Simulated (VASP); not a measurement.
A run of VASP 6.6.1:

The input INCAR:

```
PREC = Accurate
ENCUT = 600
EDIFF = 1E-6
ISMEAR = 0
SIGMA = 0.05
LREAL = F
LASPH = T
NELM = 120
ALGO = Normal
ISIF = 2
LWAVE = F
LCHARG = F
GGA = PS
NBANDS = 35
GGA_COMPAT = F
```

KPOINTS

```
Automatic mesh
0
Gamma
  8 8 6
```

File POSCAR:

```
Ta2O5
1.0
    2.9621467545     -2.5380406504      0.0166874553
    2.9621467545      2.5380406504      0.0166874553
   -2.6788126155      0.0000000000      5.0872751014
Ta O
2 5
Direct
    0.1030225033      0.1585238364      0.2826490747
    0.8036637534      0.6291418264      0.7351699019
    0.7691711023      0.2107805347      0.6075194761
    0.3576548262      0.0258007484      0.9982834839
    0.2877868804      0.8820312085      0.5088881371
    0.9207975275      0.8197887363      0.0921111877
    0.6489024068      0.3829341094      0.2753787386
```

Potentials or basis: VASP PAW PBE potentials, release 64 (Ta_pv, O).

The run is started by

```console
$ cat potpaw_PBE.64/Ta_pv/POTCAR potpaw_PBE.64/O/POTCAR > POTCAR
$ mpirun -np 1 vasp_std > vasp.out
```

Hardware: 1 thread of Oxide Virtual Turin-like Processor (shared host).

Task: Estimate the wall time of this run.

Result: It took 13 min on 1 thread of Oxide Virtual Turin-like Processor, with other jobs on the host, peak memory 0.55 GiB. Counts: scf iterations 16, k points 196.
